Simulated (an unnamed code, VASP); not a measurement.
# One calculation of SiO2, two programs

```
CELL_PARAMETERS angstrom
4.15496 0.00000 0.00000
0.00000 4.15496 0.00000
0.00000 0.00000 2.66136
ATOMIC_POSITIONS crystal
Si 0.00000 0.00000 0.00000
Si 0.50000 0.50000 0.50000
O 0.30557 0.30557 0.00000
O 0.19443 0.80557 0.50000
O 0.69443 0.69443 0.00000
O 0.80557 0.19443 0.50000
```

Alike in both runs: functional LDA; k mesh 6 × 6 × 8; occupations gaussian, width 0.02 eV; no spin polarisation.

The unnamed code relaxed the structure, and its values are those at the end. VASP's run is a single point on that final structure, the one shown.

|  | VASP | unnamed code |
| --- | --- | --- |
| version | VASP 6.6.1 | unnamed code |
| potentials or method | VASP PAW LDA potentials, release 64 (Si, O), cutoff 520 eV | scalar-relativistic, plane waves, PAW |
| valence electrons in the cell | 32 | 32 |

|  | VASP | unnamed code | unnamed code less VASP |
| --- | --- | --- | --- |
| gap on the k mesh at the Fermi level (eV) | 5.82 | 5.82 | -0.002 |
| least direct gap on the mesh (eV) | 5.82 | 5.82 | -0.002 |
| pressure (GPa) | 1.1 | 0.0 | -1.12 |
| rms of the force components (eV/Å) | 0.016 | 0.000 | -0.0161 |

LDA's correlation is that of Perdew and Zunger in VASP and of Perdew and Wang (1992) in the unnamed code.

Time and hardware:

- unnamed code: 2.4 s of wall time on 4 threads of an AMD EPYC 9R45 (Zen 5), started by `dft run input.yaml --threads 4 --pin off --max-ram 10240MiB --backend cpu --events-out ev --progress --plain --runs-dir out`.

Each time is that of a single run on a shared host, so it is rough. The unnamed code's time covers its whole relaxation, of 8 steps. The unnamed code was a development build. These times show the scale of the cost.
